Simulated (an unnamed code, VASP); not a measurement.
One calculation of NaCl, two programs

```
Na Cl
1.0
     3.44389    0.00000    0.00000
    -1.72195    2.98250    0.00000
     0.00000    0.00000    8.61368
Na Cl
2 2
Direct
  0.66667 0.33333 0.85288
  0.33333 0.66667 0.14712
  0.00000 0.00000 0.67240
  0.00000 0.00000 0.32760
```

Alike in both runs: task relaxation of cell and atoms; functional PBE; dispersion D3(BJ); k mesh 6 × 6 × 2; occupations gaussian, width 0.1 eV; no spin polarisation.

```csv
,VASP,unnamed code
version,VASP 6.6.1,unnamed code
potentials or method,"VASP PAW PBE potentials, release 64 (Na_sv, Cl), cutoff 970 eV","scalar-relativistic, plane waves, PAW"
valence electrons in the cell,32,32
```

The unnamed code gave:

* gap on the k mesh at the Fermi level, each at its own relaxed structure (eV): 3.88
* relaxed volume (Å³/atom): 34.31
* relaxed length of the cell vector where the two differ most in proportion (Å): 4.508

Estimate VASP's values.

gap on the k mesh at the Fermi level, each at its own relaxed structure (eV): 4.08; relaxed volume (Å³/atom): 31.84; relaxed length of the cell vector where the two differ most in proportion (Å): 4.366.

One of these differences is far larger than is usual between the two programs; its cause wasn't traced.

Noted on VASP's run: the volume moved by over 15 %.

Run times:

|  | VASP | unnamed code |
| --- | --- | --- |
| wall time | not given | 17 s |
| run on | 1 core | 1 thread |
| processor | Intel Xeon 6975P-C (Granite Rapids) | Intel Xeon Platinum 8488C (Sapphire Rapids) |
| launch command | `mpirun -np 1 vasp_std > vasp.out` | `dft run input.yaml --threads 1 --pin off --max-ram 2048MiB --backend cpu --events-out ev --progress --plain --runs-dir out` |

Each time is that of a single run on a host shared with other jobs, which can slow it. The unnamed code's time covers its whole relaxation, of 14 steps. The unnamed code was a development build. These times show the scale of the cost.
